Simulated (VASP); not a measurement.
# Te2Pb (R3m) in VASP: further runs

The runs below take Te2Pb through single point, with PBE.

Program: VASP 6.6.1. These are calculated values, not measurements. Logs are shortened: lines on timing, memory, paths and dates and some standing lists are left out, and cuts for length are marked.

## 1. The cell of the first run

The structure is trigonal, space group R3m (No. 160). The conventional cell has a = 4.336 Å, b = 4.336 Å, c = 18.305 Å, α = 90.00°, β = 90.00°, γ = 120.00°. Within 4.4 Å of Pb (site symmetry 3m) lie 7 Te at 3.16 to 4.18 Å and 6 Pb at 4.34 Å. Within 4.4 Å of Te (site symmetry 3m) lie 3 Pb at 3.20 Å and 10 Te at 3.33 to 4.34 Å. Within 4.4 Å of Te (site symmetry 3m) lie 4 Pb at 3.16 to 4.18 Å and 10 Te at 3.33 to 4.34 Å.

## 2. Single point, PBE

Input file INCAR:

```
SYSTEM = Te2Pb
ALGO = Normal ; EDIFF = 1E-6
ENCUT = 500 ; GGA = PE
GGA_COMPAT = .False. ; ISIF = 2
ISMEAR = 0 ; LASPH = .True.
LCHARG = .False. ; LREAL = .False.
LWAVE = .False. ; NBANDS = 20
NELM = 120 ; PREC = Accurate
SIGMA = 0.001
```

Input file KPOINTS:

```
k-points
0
Gamma
  6 6 6
  0 0 0
```

Input file POSCAR:

```
Te2Pb
1.0
    2.1681873335      1.2518035407      6.1015454468
   -2.1681873335      1.2518035407      6.1015454468
    0.0000000000     -2.5036070813      6.1015454468
Pb Te
1 2
Direct
   -0.0012524150     -0.0012524150     -0.0012524150
    0.4407994909      0.4407994909      0.4407994909
    0.2271195908      0.2271195908      0.2271195908
```

Potentials or basis: VASP PAW PBE potentials, release 64 (Pb_d, Te).

The run is started by

```bash
$ cat potpaw_PBE.64/Pb_d/POTCAR potpaw_PBE.64/Te/POTCAR > POTCAR
$ mpirun -np 1 vasp_std > vasp.out
```

OUTCAR:

```text
SYSTEM = Te2Pb
   EDIFF = 1E-6
   ENCUT = 500
   GGA = PE
   ISIF = 2
   ISMEAR = 0
   LASPH = .True.
   LREAL = .False.
   NELM = 120
   PREC = Accurate

 ion  position               nearest neighbor table
   1  0.999  0.999  0.999-   3 3.16   3 3.16   3 3.16   2 3.20   2 3.20   2 3.20
   2  0.441  0.441  0.441-   1 3.20   1 3.20   1 3.20   3 3.33   3 3.33   3 3.33
   3  0.227  0.227  0.227-   1 3.16   1 3.16   1 3.16   2 3.33   2 3.33   2 3.33

  LATTYP: Found a trigonal (rhomboedric) cell.
 ALAT       =     6.5952183631
 COS(alpha) =     0.7838450214

  Lattice vectors:

 A1 = (   2.1681873335,   1.2518035407,   6.1015454468)
 A2 = (  -2.1681873335,   1.2518035407,   6.1015454468)
 A3 = (   0.0000000000,  -2.5036070813,   6.1015454468)

Analysis of symmetry for initial positions (statically):
=====================================================================
 Subroutine PRICEL returns:
 Original cell was already a primitive cell.

 Routine SETGRP: Setting up the symmetry group for a
 trigonal (rhombohedral) supercell.

 Subroutine GETGRP returns: Found  6 space group operations
 (whereof  6 operations were pure point group operations)
 out of a pool of 12 trial point group operations.

The static configuration has the point symmetry C_3v.

Analysis of symmetry for dynamics (positions and initial velocities):
=====================================================================
 Subroutine PRICEL returns:
 Original cell was already a primitive cell.

 Routine SETGRP: Setting up the symmetry group for a
 trigonal (rhombohedral) supercell.

 Subroutine GETGRP returns: Found  6 space group operations
 (whereof  6 operations were pure point group operations)
 out of a pool of 12 trial point group operations.

The dynamic configuration has the point symmetry C_3v.

 Subroutine INISYM returns: Found  6 space group operations
 (whereof  6 operations are pure point group operations),
 and found     1 'primitive' translations

----------------------------------------------------------------------------------------

                                     Primitive cell

  volume of cell :      99.3629

  direct lattice vectors                    reciprocal lattice vectors
     2.168187334  1.251803541  6.101545447     0.230607380  0.133141233  0.054630968
    -2.168187334  1.251803541  6.101545447    -0.230607380  0.133141233  0.054630968
     0.000000000 -2.503607081  6.101545447     0.000000000 -0.266282466  0.054630968

  length of vectors
     6.595218363  6.595218363  6.595218363     0.271828796  0.271828796  0.271828796

  position of ions in fractional coordinates (direct lattice)
     0.998747585  0.998747585  0.998747585
     0.440799491  0.440799491  0.440799491
     0.227119591  0.227119591  0.227119591

  ion indices of the primitive-cell ions
   primitive index   ion index
                 1           1
                 2           2
                 3           3

----------------------------------------------------------------------------------------

 KPOINTS: k-points

Automatic generation of k-mesh.
 Grid dimensions read from file:
 generate k-points for:    6    6    6

 Generating k-lattice:

  Cartesian coordinates                     Fractional coordinates (reciprocal lattice)
     0.038434563  0.022190205  0.009105161     0.166666667  0.000000000  0.000000000
    -0.038434563  0.022190205  0.009105161     0.000000000  0.166666667  0.000000000
     0.000000000 -0.044380411  0.009105161     0.000000000  0.000000000  0.166666667

  Length of vectors
     0.045304799  0.045304799  0.045304799

  Shift w.r.t. Gamma in fractional coordinates (k-lattice)
     0.000000000  0.000000000  0.000000000

 Subroutine IBZKPT returns following result:
 ===========================================

 Found     32 irreducible k-points:

 Following reciprocal coordinates:
            Coordinates               Weight
  0.000000  0.000000  0.000000      1.000000
  0.166667 -0.000000 -0.000000      6.000000
  0.333333  0.000000  0.000000      6.000000
  0.500000  0.000000 -0.000000      3.000000
  0.166667  0.166667 -0.000000      6.000000
  0.333333  0.166667 -0.000000     12.000000
[... 16 lines left out ...]
  0.500000  0.500000  0.166667      6.000000
 -0.333333  0.500000  0.166667     12.000000
 [... further k-points ...]
   k-points           NKPTS =     32   k-points in BZ     NKDIM =     32   number of bands    NBANDS=     20
   number of dos      NEDOS =    301   number of ions     NIONS =      3
   total plane-waves  NPLWV = 110592
   dimension x,y,z NGX =    48 NGY =   48 NGZ =   48
   dimension x,y,z NGXF=    96 NGYF=   96 NGZF=   96
   ions per type =               1   2
   NGX,Y,Z   is equivalent  to a cutoff of  12.10, 12.10, 12.10 a.u.
   NGXF,Y,Z  is equivalent  to a cutoff of  24.20, 24.20, 24.20 a.u.
 SYSTEM =  Te2Pb
   PREC   = accura    normal or accurate (medium, high low for compatibility)
   ISTART =      0    job   : 0-new  1-cont  2-samecut
   ICHARG =      2    charge: 1-file 2-atom 10-const
   ISPIN  =      1    spin polarized calculation?
   LNONCOLLINEAR =      F non collinear calculations
   LSORBIT =      F    spin-orbit coupling
   LASPH  =      T    aspherical Exc in radial PAW
   ENCUT  =  500.0 eV  36.75 Ry    6.06 a.u.  12.02 12.02 12.02*2*pi/ulx,y,z
   NELM   =    120;   NELMIN=  2; NELMDL= -5     # of ELM steps
   EDIFF  = 0.1E-05   stopping-criterion for ELM
   LREAL  =      F    real-space projection
   EDIFFG = 0.1E-04   stopping-criterion for IOM
   NSW    =      0    number of steps for IOM
   IBRION =     -1    ionic relax: 0-MD 1-quasi-New 2-CG
   NFREE  =      0    steps in history (QN), initial steepest desc. (CG)
   ISIF   =      2    stress and relaxation
   ISYM   =      2    0-nonsym 1-usesym 2-fastsym
   POTIM  = 0.5000    time-step for ionic-motion
   TEBEG  =    0.0;   TEEND  =   0.0 temperature during run
   PSTRESS=    0.0 pullay stress
   NELECT =      26.0000    total number of electrons
   NUPDOWN=      -1.0000    fix difference up-down
   EMIN   =  10.00;   EMAX   =-10.00  energy-range for DOS
   EFERMI =   0.00;   METHOD = LEGACY
   ISMEAR =     0;   SIGMA  =   0.00  broadening in eV -4-tet -1-fermi 0-gaus
   EFERMI_NEDOS =   21; number of points for ismear=-14 and -15
   IALGO  =     38    algorithm
   IMIX   =      4    mixing-type and parameters
     AMIX     =   0.40;   BMIX     =  1.00
     AMIX_MAG =   1.60;   BMIX_MAG =  1.00
  volume/ion in A,a.u.               =      33.12       223.51
  Fermi-wavevector in a.u.,A,eV,Ry     =   1.047107  1.978746 14.917891  1.096434
  Thomas-Fermi vector in A             =   2.181974
   LORBIT       =      0    0 simple, 1 ext, 2 COOP (PROOUT), +10 PAW based schemes
   GGA     = PE    functional components
   LHFCALC =     F    Hartree Fock is set to
   AEXX    =    0.0000 exact exchange contribution
   IVDW    =     0    specifies the selected vdW correction
   LEPSILON=     F    determine dielectric tensor
   LRPA    =     F    only Hartree local field effects (RPA)
 non-spin polarized calculation
 Gauss-broadening in eV      SIGMA  =   0.00
  energy-cutoff  :      500.00
  volume of cell :       99.36
 maximum number of plane-waves:      2538
   NGX = 23   NGY = 23   NGZ = 23

 number of electron      25.9999999 magnetization

 Free energy of the ion-electron system (eV)
  ---------------------------------------------------
  ext. energy  EPLUGINS =         0.00000000
  ---------------------------------------------------
  free energy    TOTEN  =        -9.86488009 eV

  energy without entropy =       -9.86486046  energy(sigma->0) =       -9.86487027

 E-fermi :   5.9511     XC(G=0):  -9.3404

 val. band max:        5.8998283427   @ k =   0.3333   0.3333   0.3333
 cond. band min:       5.9518068364   @ k =  -0.1667   0.3333   0.1667
 fundamental gap:      0.0519784936
 Fermi energy:         5.9511227660

 k-point     1 :       0.0000    0.0000    0.0000
  band No.  band energies     occupation
      1     -10.8105      2.00000
      2     -10.8105      2.00000
      3     -10.7868      2.00000
      4     -10.7868      2.00000
      5     -10.7854      2.00000
      6      -6.7339      2.00000
[... 12 lines left out ...]
     19      12.2565      0.00000
     20      12.2565      0.00000

 k-point     2 :       0.1667   -0.0000   -0.0000
  band No.  band energies     occupation
      1     -10.8148      2.00000
      2     -10.8010      2.00000
      3     -10.7975      2.00000
      4     -10.7885      2.00000
      5     -10.7797      2.00000
      6      -6.4994      2.00000
[... 12 lines left out ...]
     19      12.8379      0.00000
     20      13.1710      0.00000

 k-point     3 :       0.3333    0.0000    0.0000
  band No.  band energies     occupation
      1     -10.8249      2.00000
      2     -10.8180      2.00000
      3     -10.7921      2.00000
      4     -10.7815      2.00000
      5     -10.7675      2.00000
      6      -5.8778      2.00000
[... 12 lines left out ...]
     19      13.1656      0.00000
     20      13.6739      0.00000

 k-point     4 :       0.5000    0.0000   -0.0000
  band No.  band energies     occupation
      1     -10.8318      2.00000
      2     -10.8264      2.00000
      3     -10.7938      2.00000
      4     -10.7718      2.00000
      5     -10.7613      2.00000
      6      -5.3788      2.00000
[... 12 lines left out ...]
     19      13.8766      0.00000
     20      14.9768      0.00000

 k-point     5 :       0.1667    0.1667   -0.0000
  band No.  band energies     occupation
      1     -10.8148      2.00000
      2     -10.8010      2.00000
      3     -10.7977      2.00000
      4     -10.7884      2.00000
      5     -10.7796      2.00000
      6      -6.4665      2.00000
[... 12 lines left out ...]
     19      12.6756      0.00000
     20      12.7915      0.00000

 k-point     6 :       0.3333    0.1667   -0.0000
  band No.  band energies     occupation
      1     -10.8179      2.00000
      2     -10.8118      2.00000
      3     -10.7932      2.00000
      4     -10.7911      2.00000
      5     -10.7694      2.00000
      6      -6.0019      2.00000
[... 12 lines left out ...]
     19      12.4341      0.00000
     20      12.8673      0.00000

 k-point     7 :       0.5000    0.1667   -0.0000
  band No.  band energies     occupation
      1     -10.8271      2.00000
      2     -10.8183      2.00000
      3     -10.7974      2.00000
      4     -10.7807      2.00000
      5     -10.7620      2.00000
      6      -5.3458      2.00000
[... 12 lines left out ...]
     19      13.0284      0.00000
     20      13.8113      0.00000
[... 277 lines left out ...]
 k-point    20 :       0.5000    0.3333    0.1667
  band No.  band energies     occupation
      1     -10.8179      2.00000
      2     -10.8125      2.00000
      3     -10.7931      2.00000
      4     -10.7911      2.00000
      5     -10.7689      2.00000
      6      -5.7522      2.00000
[... 12 lines left out ...]
     19      11.7279      0.00000
     20      13.2479      0.00000

 k-point    21 :      -0.3333    0.3333    0.1667
  band No.  band energies     occupation
      1     -10.8277      2.00000
      2     -10.8184      2.00000
      3     -10.7972      2.00000
      4     -10.7807      2.00000
      5     -10.7617      2.00000
      6      -5.1473      2.00000
[... 12 lines left out ...]
     19      12.7992      0.00000
     20      14.0529      0.00000

 k-point    22 :      -0.1667    0.3333    0.1667
  band No.  band energies     occupation
      1     -10.8274      2.00000
      2     -10.8184      2.00000
      3     -10.7972      2.00000
      4     -10.7806      2.00000
      5     -10.7620      2.00000
      6      -5.3684      2.00000
[... 12 lines left out ...]
     19      12.9072      0.00000
     20      14.0618      0.00000

 k-point    23 :       0.5000    0.5000    0.1667
  band No.  band energies     occupation
      1     -10.8250      2.00000
      2     -10.8196      2.00000
      3     -10.7917      2.00000
      4     -10.7815      2.00000
      5     -10.7666      2.00000
      6      -5.4493      2.00000
[... 12 lines left out ...]
     19      13.0641      0.00000
     20      13.6145      0.00000

 k-point    24 :      -0.3333    0.5000    0.1667
  band No.  band energies     occupation
      1     -10.8282      2.00000
      2     -10.8186      2.00000
      3     -10.7970      2.00000
      4     -10.7806      2.00000
      5     -10.7615      2.00000
      6      -4.9467      2.00000
[... 12 lines left out ...]
     19      12.8871      0.00000
     20      13.6442      0.00000

 [... further k-points ...]

------------------------ aborting loop because EDIFF is reached ----------------------------------------

  FORCE on cell =-STRESS in cart. coord.  units (eV):
  Direction    XX          YY          ZZ          XY          YZ          ZX
  --------------------------------------------------------------------------------------
  -------------------------------------------------------------------------------------
  Total        1.0206974      1.0206974      0.8415665      0.0000000      0.0000000      0.0000000
  in kB       16.4582438     16.4582438     13.5698472      0.0000000      0.0000000      0.0000000
  external PRESSURE =      15.4954449 kB  Pullay stress =       0.0000000 kB

 VOLUME and BASIS-vectors are now :
 -----------------------------------------------------------------------------
  energy-cutoff  :      500.00
  volume of cell :       99.36
      direct lattice vectors                 reciprocal lattice vectors
     2.168187334  1.251803541  6.101545447     0.230607380  0.133141233  0.054630968
    -2.168187334  1.251803541  6.101545447    -0.230607380  0.133141233  0.054630968
     0.000000000 -2.503607081  6.101545447     0.000000000 -0.266282466  0.054630968

 POSITION                                       TOTAL-FORCE (eV/Angst)
 -----------------------------------------------------------------------------------
      0.00000      0.00000     18.28171         0.000000      0.000000      0.028742
      0.00000      0.00000      8.06867         0.000000      0.000000      0.107184
      0.00000      0.00000      4.15734         0.000000     -0.000000     -0.135927
 -----------------------------------------------------------------------------------
    total drift:                                0.000000      0.000000      0.000110

  FREE ENERGIE OF THE ION-ELECTRON SYSTEM (eV)
  ---------------------------------------------------
  free  energy   TOTEN  =        -9.8648800869 eV

  energy  without entropy=       -9.8648604568  energy(sigma->0) =       -9.86487027
```

Wall time 78 s (1 thread of Intel Xeon 8481C, shared host); peak memory 0.34 GiB.

What came out:

```yaml
Free_energy: -9.8649 eV
Pressure: 1.5 GPa
Largest_force: 0.136 eV/Å
Band_gap_on_the_k_mesh: zero (bands 13 and 14 overlap by 1.36 eV)
```

Forces in eV/Å, atoms in the order of the input:
```
Pb   0.000  0.000  0.029
Te   0.000  0.000  0.107
Te   0.000  0.000 -0.136
```

Caveat: spin-orbit coupling is left out, which moves the levels of the heavy elements.

## 3. Single point, PBE

Input file INCAR:

```
  ALGO = Normal
  EDIFF = 1E-6
  ENCUT = 500
  GGA = PE
  GGA_COMPAT = F
  ISIF = 2
  ISMEAR = -5
  LASPH = T
  LCHARG = F
  LREAL = F
  LWAVE = F
  NBANDS = 20
  NELM = 120
  PREC = Accurate
  SIGMA = 0.1
```

Input file KPOINTS:

```
k-points
0
Gamma
  6 6 6
```

POSCAR is that of step 2.

Potentials or basis: VASP PAW PBE potentials, release 64 (Pb_d, Te).

The run is started by

```bash
$ cat potpaw_PBE.64/Pb_d/POTCAR potpaw_PBE.64/Te/POTCAR > POTCAR
$ mpirun -np 1 vasp_std > vasp.out
```

Run time: 1.8 min. Hardware: 1 thread of Intel Xeon 8481C, shared host; peak memory 0.34 GiB.

The run converged. Its results:

```
Free energy            : -9.8598 eV
Pressure               : 1.5 GPa
Largest force          : 0.036 eV/Å
Band gap on the k mesh : zero (bands 13 and 14 overlap by 1.36 eV)
```

Forces on the atoms (eV/Å):
```
Pb   0.000  0.000  0.005
Te   0.000  0.000  0.031
Te   0.000  0.000 -0.036
```

Levels at points of the mesh, in eV from the Fermi level:
| k point | band 10 | band 11 | band 12 | band 13 | band 14 | band 15 | band 16 | band 17 |
| --- | --- | --- | --- | --- | --- | --- | --- | --- |
| (0.00, 0.00, 0.00) | -1.21 | -1.21 | -0.64 | -0.64 | -0.62 | 2.95 | 2.95 | 4.18 |
| (0.50, 0.00, 0.00) | -2.80 | -2.21 | -2.13 | -1.56 | 0.36 | 1.60 | 4.01 | 4.49 |
| (0.50, 0.50, 0.00) | -2.90 | -2.65 | -1.90 | 0.17 | 0.66 | 2.58 | 2.66 | 3.56 |
| (0.50, 0.50, 0.50) | -1.65 | -1.65 | 0.13 | 0.13 | 0.83 | 2.57 | 2.57 | 2.65 |

Caveat: spin-orbit coupling is left out, which moves the levels of the heavy elements; tetrahedron occupations give inexact forces and stress in metals.

## 4. Single point, PBE

Input file INCAR:

```
  PREC = Accurate
  ENCUT = 500
  EDIFF = 1E-6
  ISMEAR = -1
  SIGMA = 0.02
  LREAL = False
  LASPH = True
  NELM = 120
  ALGO = Normal
  ISIF = 2
  LWAVE = False
  LCHARG = True
  GGA = PE
  LELF = True
  LVHAR = True
  NBANDS = 20
  GGA_COMPAT = False
```

Input file KPOINTS:

```
regular mesh
0
Gamma
  6 6 6
```

POSCAR is that of step 3.

The run is started by

```bash
$ cat potpaw_PBE.64/Pb_d/POTCAR potpaw_PBE.64/Te/POTCAR > POTCAR
$ mpirun -np 1 vasp_std > vasp.out
```

It took 1.9 min on 1 thread of Intel Xeon 8481C, shared host; peak memory 0.34 GiB.

The run converged. Its results:

| Property | Result |
| --- | --- |
| Free energy | -9.8663 eV |
| Pressure | 1.6 GPa |
| Largest force | 0.141 eV/Å |
| Band gap on the k mesh | zero (bands 13 and 14 overlap by 1.36 eV) |

Forces on the atoms (eV/Å):
```
Pb   0.000  0.000  0.032
Te   0.000  0.000  0.109
Te   0.000  0.000 -0.141
```

Stress tensor (GPa, compression positive):
```
1.62 0.00 0.00
0.00 1.62 0.00
0.00 0.00 1.44
```

Levels at points of the mesh, in eV from the Fermi level:
```tsv
k point	band 9	band 10	band 11	band 12	band 13	band 14	band 15	band 16	band 17	band 18
(0.00, 0.00, 0.00)	-1.57	-1.21	-1.21	-0.64	-0.64	-0.62	2.96	2.96	4.18	6.21
(0.50, 0.00, 0.00)	-4.48	-2.81	-2.21	-2.13	-1.56	0.37	1.60	4.01	4.50	6.61
(0.50, 0.50, 0.00)	-4.69	-2.90	-2.65	-1.88	0.17	0.65	2.59	2.66	3.56	4.34
(0.50, 0.50, 0.50)	-2.57	-1.65	-1.65	0.13	0.13	0.84	2.57	2.57	2.65	4.00
```

Caveat: spin-orbit coupling is left out, which moves the levels of the heavy elements.

## 5. Overview

| smearing | gap on the mesh (eV) | pressure (GPa) | largest force (eV/Å) |
| --- | --- | --- | --- |
| gaussian 0.001 eV | none | 1.5 | 0.14 |
| tetrahedron | none | 1.5 | 0.04 |
| fermi-dirac 0.02 eV | none | 1.6 | 0.14 |

Alike in all rows: task single point; level PBE; potentials or basis VASP PAW PBE potentials, release 64 (Pb_d, Te); no spin polarisation; cell as given; k mesh 6 × 6 × 6; cutoff (eV) 500.

Caveats: spin-orbit coupling is left out, which moves the levels of the heavy elements; tetrahedron occupations give inexact forces and stress in metals (at least some runs).

Total energies depend on the potentials used, so only differences within one code and one set of settings carry meaning.

The gap in the log of VASP goes by the Fermi energy; the results here count the filled bands.